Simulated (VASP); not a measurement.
Here is a VASP 6.6.1 calculation.

The input INCAR:

```
SYSTEM = Co
ALGO     = Normal         ! electronic algorithm
EDIFF    = 1E-6           ! SCF threshold, eV
ENCUT    = 520            ! plane-wave cutoff, eV
GGA      = PE             ! functional
ISIF     = 2              ! what is computed and relaxed
ISMEAR   = -1             ! smearing method
ISPIN    = 2              ! spin polarisation
LASPH    = .True.         ! aspherical terms in the spheres
LCHARG   = .False.        ! write CHGCAR
LMAXMIX  = 4              ! l up to which the mixer works
LORBIT   = 11             ! projections on sites
LREAL    = .False.        ! projectors in reciprocal space
LWAVE    = .False.        ! write WAVECAR
MAGMOM   = 1.69 1.69      ! initial moments
NBANDS   = 20             ! bands
NELM     = 150            ! most SCF steps
PREC     = Accurate       ! precision mode
SIGMA    = 0.05           ! smearing width, eV
```

Contents of KPOINTS:

```
k-points
0
Gamma
  24 24 13
  0 0 0
```

The input POSCAR:

```
Co
1.0
    2.4251717691      0.0000000000      0.0000000000
   -1.2125858845      2.1002603606      0.0000000000
    0.0000000000      0.0000000000      3.9173784389
Co
2
Direct
    0.3333333333      0.6666666667      0.2500000000
    0.6666666667      0.3333333333      0.7500000000
```

Potentials or basis: VASP PAW PBE potentials, release 64 (Co).

Command:

```bash
$ cat potpaw_PBE.64/Co/POTCAR > POTCAR
$ mpirun -np 1 vasp_std > vasp.out
```

(1) Estimate the net moment.

(2) Estimate the site moments.

(3) Predict the pressure.

## Answers

(1) 3.07 μB per cell.

(2) Co +1.54 μB.

(3) 20.8 GPa.

Caveat: the cell stands under pressure.

Cost: the PBE single point behind this (2 atoms in its input) took 2 min (wall time) on one MPI rank of Intel Xeon 6975P-C (Granite Rapids). The host was shared with other jobs.
